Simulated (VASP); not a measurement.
# Hf (P6_3/mmc) in VASP: single point with PBEsol+D4

Aim: the single point of Hf with PBEsol+D4.

Everything below comes from runs of VASP 6.6.1. Logs are shortened: lines on timing, memory, paths and dates and some standing lists are left out, and cuts for length are marked.

### Step 1. The cell of the first run

The structure is hexagonal, space group P6_3/mmc (No. 194). Conventional cell: a = 3.152 Å, b = 3.152 Å, c = 4.983 Å, α = 90.00°, β = 90.00°, γ = 120.00°. Within 4.1 Å of Hf (site symmetry -6m2) lie 12 Hf at 3.09 to 3.15 Å.

### Step 2. Single point, PBEsol+D4

File INCAR:

```
ALGO     = Normal         # electronic algorithm
EDIFF    = 1E-6           # SCF threshold, eV
ENCUT    = 500            # plane-wave cutoff, eV
GGA      = PS             # functional
GGA_COMPAT= False        
ISIF     = 2              # what is computed and relaxed
ISMEAR   = 0              # smearing method
IVDW     = 13             # dispersion correction
LASPH    = True           # aspherical terms in the spheres
LCHARG   = False          # write CHGCAR
LREAL    = False          # projectors in reciprocal space
LWAVE    = False          # write WAVECAR
NBANDS   = 17             # bands
NELM     = 120            # most SCF steps
PREC     = Accurate       # precision mode
SIGMA    = 0.1            # smearing width, eV
```

File KPOINTS:

```
k-points
0
Gamma
  15 15 8
```

File POSCAR:

```
Hf
1.0
    3.1519692843      0.0000000000      0.0000000000
   -1.5759846421      2.7296854721      0.0000000000
    0.0000000000      0.0000000000      4.9826085320
Hf
2
Direct
    0.3333333333      0.6666666667      0.2500000000
    0.6666666667      0.3333333333      0.7500000000
```

Potentials or basis: VASP PAW PBE potentials, release 64 (Hf_pv).

Started as:

```sh
> cat potpaw_PBE.64/Hf_pv/POTCAR > POTCAR
> mpirun -np 1 vasp_std > vasp.out
```

OUTCAR:

```text
EDIFF = 1E-6
   ENCUT = 500
   GGA = PS
   ISIF = 2
   ISMEAR = 0
   IVDW = 13
   LASPH = True
   LREAL = False
   NELM = 120
   PREC = Accurate

 ion  position               nearest neighbor table
   1  0.333  0.667  0.250-   2 3.09   2 3.09   2 3.09   2 3.09   2 3.09   2 3.09
   2  0.667  0.333  0.750-   1 3.09   1 3.09   1 3.09   1 3.09   1 3.09   1 3.09

  LATTYP: Found a hexagonal cell.
 ALAT       =     3.1519692843
 C/A-ratio  =     1.5807922231

  Lattice vectors:

 A1 = (   3.1519692843,   0.0000000000,   0.0000000000)
 A2 = (  -1.5759846421,   2.7296854721,   0.0000000000)
 A3 = (   0.0000000000,   0.0000000000,   4.9826085320)

Analysis of symmetry for initial positions (statically):
=====================================================================
 Subroutine PRICEL returns:
 Original cell was already a primitive cell.

 Routine SETGRP: Setting up the symmetry group for a
 hexagonal supercell.

 Subroutine GETGRP returns: Found 24 space group operations
 (whereof 12 operations were pure point group operations)
 out of a pool of 24 trial point group operations.

The static configuration has the point symmetry D_3d.
 The point group associated with its full space group is D_6h.

Analysis of symmetry for dynamics (positions and initial velocities):
=====================================================================
 Subroutine PRICEL returns:
 Original cell was already a primitive cell.

 Routine SETGRP: Setting up the symmetry group for a
 hexagonal supercell.

 Subroutine GETGRP returns: Found 24 space group operations
 (whereof 12 operations were pure point group operations)
 out of a pool of 24 trial point group operations.

The dynamic configuration has the point symmetry D_3d.
 The point group associated with its full space group is D_6h.

 Subroutine INISYM returns: Found 24 space group operations
 (whereof 12 operations are pure point group operations),
 and found     1 'primitive' translations

----------------------------------------------------------------------------------------

                                     Primitive cell

  volume of cell :      42.8698

  direct lattice vectors                    reciprocal lattice vectors
     3.151969284  0.000000000  0.000000000     0.317261975  0.183171287  0.000000000
    -1.575984642  2.729685472  0.000000000     0.000000000  0.366342573  0.000000000
     0.000000000  0.000000000  4.982608532     0.000000000  0.000000000  0.200698087

  length of vectors
     3.151969284  3.151969284  4.982608532     0.366342573  0.366342573  0.200698087

  position of ions in fractional coordinates (direct lattice)
     0.333333333  0.666666667  0.250000000
     0.666666667  0.333333333  0.750000000

  ion indices of the primitive-cell ions
   primitive index   ion index
                 1           1
                 2           2

----------------------------------------------------------------------------------------

 KPOINTS: k-points

Automatic generation of k-mesh.
 Grid dimensions read from file:
 generate k-points for:   15   15    8

 Generating k-lattice:

  Cartesian coordinates                     Fractional coordinates (reciprocal lattice)
     0.021150798  0.012211419  0.000000000     0.066666667 -0.000000000  0.000000000
     0.000000000  0.024422838  0.000000000     0.000000000  0.066666667  0.000000000
     0.000000000  0.000000000  0.025087261     0.000000000  0.000000000  0.125000000

  Length of vectors
     0.024422838  0.024422838  0.025087261

  Shift w.r.t. Gamma in fractional coordinates (k-lattice)
     0.000000000  0.000000000  0.000000000

 Subroutine IBZKPT returns following result:
 ===========================================

 Found    135 irreducible k-points:

 Following reciprocal coordinates:
            Coordinates               Weight
  0.000000  0.000000  0.000000      1.000000
  0.066667  0.000000  0.000000      6.000000
  0.133333  0.000000  0.000000      6.000000
  0.200000 -0.000000  0.000000      6.000000
  0.266667  0.000000  0.000000      6.000000
  0.333333 -0.000000  0.000000      6.000000
[... 16 lines left out ...]
  0.333333  0.200000  0.000000     12.000000
  0.400000  0.200000  0.000000      6.000000
 [... further k-points ...]
   k-points           NKPTS =    135   k-points in BZ     NKDIM =    135   number of bands    NBANDS=     17
   number of dos      NEDOS =    301   number of ions     NIONS =      2
   total plane-waves  NPLWV =  20736
   dimension x,y,z NGX =    24 NGY =   24 NGZ =   36
   dimension x,y,z NGXF=    48 NGYF=   48 NGZF=   72
   ions per type =               2
   NGX,Y,Z   is equivalent  to a cutoff of  12.66, 12.66, 12.01 a.u.
   NGXF,Y,Z  is equivalent  to a cutoff of  25.32, 25.32, 24.02 a.u.
 SYSTEM =  unknown system
   PREC   = accura    normal or accurate (medium, high low for compatibility)
   ISTART =      0    job   : 0-new  1-cont  2-samecut
   ICHARG =      2    charge: 1-file 2-atom 10-const
   ISPIN  =      1    spin polarized calculation?
   LNONCOLLINEAR =      F non collinear calculations
   LSORBIT =      F    spin-orbit coupling
   LASPH  =      T    aspherical Exc in radial PAW
   ENCUT  =  500.0 eV  36.75 Ry    6.06 a.u.   5.75  5.75  9.08*2*pi/ulx,y,z
   NELM   =    120;   NELMIN=  2; NELMDL= -5     # of ELM steps
   EDIFF  = 0.1E-05   stopping-criterion for ELM
   LREAL  =      F    real-space projection
   EDIFFG = 0.1E-04   stopping-criterion for IOM
   NSW    =      0    number of steps for IOM
   IBRION =     -1    ionic relax: 0-MD 1-quasi-New 2-CG
   NFREE  =      0    steps in history (QN), initial steepest desc. (CG)
   ISIF   =      2    stress and relaxation
   ISYM   =      2    0-nonsym 1-usesym 2-fastsym
   POTIM  = 0.5000    time-step for ionic-motion
   TEBEG  =    0.0;   TEEND  =   0.0 temperature during run
   PSTRESS=    0.0 pullay stress
   NELECT =      20.0000    total number of electrons
   NUPDOWN=      -1.0000    fix difference up-down
   EMIN   =  10.00;   EMAX   =-10.00  energy-range for DOS
   EFERMI =   0.00;   METHOD = LEGACY
   ISMEAR =     0;   SIGMA  =   0.10  broadening in eV -4-tet -1-fermi 0-gaus
   EFERMI_NEDOS =   21; number of points for ismear=-14 and -15
   IALGO  =     38    algorithm
   IMIX   =      4    mixing-type and parameters
     AMIX     =   0.40;   BMIX     =  1.00
     AMIX_MAG =   1.60;   BMIX_MAG =  1.00
  volume/ion in A,a.u.               =      21.43       144.65
  Fermi-wavevector in a.u.,A,eV,Ry     =   1.269700  2.399385 21.934463  1.612138
  Thomas-Fermi vector in A             =   2.402727
   LORBIT       =      0    0 simple, 1 ext, 2 COOP (PROOUT), +10 PAW based schemes
   GGA     = PS    functional components
   LHFCALC =     F    Hartree Fock is set to
   AEXX    =    0.0000 exact exchange contribution
   IVDW    =    13    specifies the selected vdW correction
   LEPSILON=     F    determine dielectric tensor
   LRPA    =     F    only Hartree local field effects (RPA)
 non-spin polarized calculation
 Gauss-broadening in eV      SIGMA  =   0.10
  energy-cutoff  :      500.00
  volume of cell :       42.87
 maximum number of plane-waves:      1100
 NGX is ok and might be reduce to    24

 number of electron      19.9999995 magnetization

 Free energy of the ion-electron system (eV)
  ---------------------------------------------------
  ext. energy  EPLUGINS =         0.00000000
  ---------------------------------------------------
  free energy    TOTEN  =       -21.00976099 eV

  energy without entropy =      -21.00234125  energy(sigma->0) =      -21.00605112

 E-fermi :   5.0637     XC(G=0): -11.5884

 val. band max:        5.0570481249   @ k =   0.0667   0.0667   0.1250
 cond. band min:       5.0717863097   @ k =   0.0667   0.0000   0.5000
 fundamental gap:      0.0147381848
 Fermi energy:         5.0636926501

 k-point     1 :       0.0000    0.0000    0.0000
  band No.  band energies     occupation
      1     -25.9516      2.00000
      2     -25.0871      2.00000
      3     -25.0871      2.00000
      4     -24.9428      2.00000
      5     -24.9391      2.00000
      6     -24.9391      2.00000
[... 9 lines left out ...]
     16       7.7573      0.00000
     17      10.6141      0.00000

 k-point     2 :       0.0667    0.0000    0.0000
  band No.  band energies     occupation
      1     -25.9382      2.00000
      2     -25.1159      2.00000
      3     -25.0968      2.00000
      4     -24.9697      2.00000
      5     -24.9489      2.00000
      6     -24.9429      2.00000
[... 9 lines left out ...]
     16       7.6188      0.00000
     17      10.7297      0.00000

 k-point     3 :       0.1333    0.0000    0.0000
  band No.  band energies     occupation
      1     -25.8992      2.00000
      2     -25.1974      2.00000
      3     -25.1236      2.00000
      4     -25.0545      2.00000
      5     -24.9675      2.00000
      6     -24.9540      2.00000
[... 9 lines left out ...]
     16       7.6056      0.00000
     17      10.9973      0.00000

 k-point     4 :       0.2000   -0.0000    0.0000
  band No.  band energies     occupation
      1     -25.8379      2.00000
      2     -25.3175      2.00000
      3     -25.1751      2.00000
      4     -25.1616      2.00000
      5     -24.9984      2.00000
      6     -24.9715      2.00000
[... 9 lines left out ...]
     16       8.2086      0.00000
     17      11.2893      0.00000
[... 343 lines left out ...]
      1     -25.6027      2.00000
      2     -25.5688      2.00000
      3     -25.5218      2.00000
      4     -25.3115      2.00000
      5     -25.1659      2.00000
      6     -25.1502      2.00000
[... 9 lines left out ...]
     16      11.3026      0.00000
     17      11.6731      0.00000

 k-point    23 :       0.3333    0.2000    0.0000
  band No.  band energies     occupation
      1     -25.6621      2.00000
      2     -25.5227      2.00000
      3     -25.4937      2.00000
      4     -25.3765      2.00000
      5     -25.2240      2.00000
      6     -25.1811      2.00000
[... 9 lines left out ...]
     16      11.2850      0.00000
     17      12.2616      0.00000

 k-point    24 :       0.4000    0.2000    0.0000
  band No.  band energies     occupation
      1     -25.6827      2.00000
      2     -25.5150      2.00000
      3     -25.4572      2.00000
      4     -25.4079      2.00000
      5     -25.2545      2.00000
      6     -25.1916      2.00000
[... 9 lines left out ...]
     16      11.2778      0.00000
     17      11.7829      0.00000

 [... further k-points ...]

------------------------ aborting loop because EDIFF is reached ----------------------------------------

  DFT-D4 for vdW energy calculation

  Edisp (eV):   -0.25503

  FORCE on cell =-STRESS in cart. coord.  units (eV):
  Direction    XX          YY          ZZ          XY          YZ          ZX
  --------------------------------------------------------------------------------------
  -------------------------------------------------------------------------------------
  Total      -0.09262    -0.09262    -0.11762    -0.00000     0.00000     0.00000
  in kB      -3.46154    -3.46154    -4.39581    -0.00000     0.00000     0.00000
  external pressure =       -3.77 kB  Pullay stress =        0.00 kB

 VOLUME and BASIS-vectors are now :
 -----------------------------------------------------------------------------
  energy-cutoff  :      500.00
  volume of cell :       42.87
      direct lattice vectors                 reciprocal lattice vectors
     3.151969284  0.000000000  0.000000000     0.317261975  0.183171287  0.000000000
    -1.575984642  2.729685472  0.000000000     0.000000000  0.366342573  0.000000000
     0.000000000  0.000000000  4.982608532     0.000000000  0.000000000  0.200698087

 POSITION                                       TOTAL-FORCE (eV/Angst)
 -----------------------------------------------------------------------------------
     -0.00000      1.81979      1.24565        -0.000000      0.000000      0.000000
      1.57598      0.90990      3.73696         0.000000      0.000000      0.000000
 -----------------------------------------------------------------------------------
    total drift:                               -0.000000      0.000000     -0.000000

  FREE ENERGIE OF THE ION-ELECTRON SYSTEM (eV)
  ---------------------------------------------------
  free  energy   TOTEN  =       -21.2647875004 eV

  energy  without entropy=      -21.2573677546  energy(sigma->0) =      -21.26107763
```

Run time: 81 s. Hardware: 1 thread of Intel Xeon 8481C, shared host; peak memory 0.21 GiB.

Results:

```
Free energy                : -21.2648 eV
Pressure                   : -0.4 GPa
Band gap on the k mesh     : zero (bands 10 and 11 overlap by 1.61 eV)
Dispersion energy per atom : -0.128 eV
```

Caveat: the PAW data sets were made with another functional, which shifts forces and pressure a little; spin-orbit coupling is left out, which moves the levels of the heavy elements.
